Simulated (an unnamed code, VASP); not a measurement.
## One calculation of Sn, two programs

Contents of INCAR:

```
SYSTEM = Sn
  PREC = Accurate
  ENCUT = 520
  EDIFF = 1E-6
  ISMEAR = 0
  SIGMA = 0.15
  LREAL = .False.
  LASPH = .True.
  NELM = 80
  ALGO = Fast
  ISIF = 2
  LWAVE = .False.
  LCHARG = .False.
  GGA = PE
  NBANDS = 21
```

File KPOINTS:

```
regular mesh
0
Gamma
  22 22 22
  0 0 0
```

File POSCAR:

```
Sn
1.0
   -2.8161004410      2.8161004410      1.6971643136
    2.8161004410     -2.8161004410      1.6971643136
    2.8161004410      2.8161004410     -1.6971643136
Sn
2
Direct
    0.7500000000      0.2500000000      0.5000000000
    0.0000000000      0.0000000000      0.0000000000
```

Input for the unnamed code:

```yaml
crystal:
  lattice:
    - [-2.816100441, 2.816100441, 1.6971643136]
    - [2.816100441, -2.816100441, 1.6971643136]
    - [2.816100441, 2.816100441, -1.6971643136]
  atoms:
    - { symbol: Sn, position: [0.75, 0.25, 0.5] }
    - { symbol: Sn, position: [0.0, 0.0, 0.0] }
basis:
  ecutwfc: 420
kpoints:
  mp_grid: { grid: [22, 22, 22] }
hamiltonian:
  xc: pbe
scf:
  occupations: { method: gaussian, width: 0.15 }
output:
  forces: true
  stress: true
  eigenvalues: true
```

Change from the starting cell: strain -0.050 along x and y, +0.050 along z, atoms carried along.

Alike in both runs: task single point; functional PBE; k mesh 22 × 22 × 22; occupations gaussian, width 0.15 eV; no spin polarisation.

|  | VASP | unnamed code |
| --- | --- | --- |
| version | VASP 6.6.1 | unnamed code |
| potentials or method | VASP PAW PBE potentials, release 64 (Sn_d) | scalar-relativistic, plane waves, PAW |
| plane-wave cutoff (eV) | 520 | 420 |
| valence electrons in the cell | 28 | 28 |

VASP gave:

- gap on the k mesh at the Fermi level (eV): none
- pressure (GPa): 3.8
- traceless stress, the component that is largest in VASP (GPa): -4.00

Q: What did the unnamed code give for the same quantities?

A: gap on the k mesh at the Fermi level (eV): none; pressure (GPa): 3.9; traceless stress, the component that is largest in VASP (GPa): -4.00.

A gap of «none» marks a metal or a gap that the smearing closes.

Cost of the runs:

|  | unnamed code | VASP |
| --- | --- | --- |
| wall time | 20 s | not given |
| run on | 2 threads | 1 core |
| processor | Intel Xeon Platinum 8375C (Ice Lake) | Intel Xeon Platinum 8559C (Emerald Rapids) |
| launch command | `dft run input.yaml --threads 2 --pin off --max-ram 5120MiB --backend cpu --events-out ev --progress --plain --runs-dir out` | `mpirun -np 1 vasp_std > vasp.out` |

Each time is that of a single run on a host shared with other jobs, which can slow it. A time includes anything else that the run computed. The unnamed code was a development build.
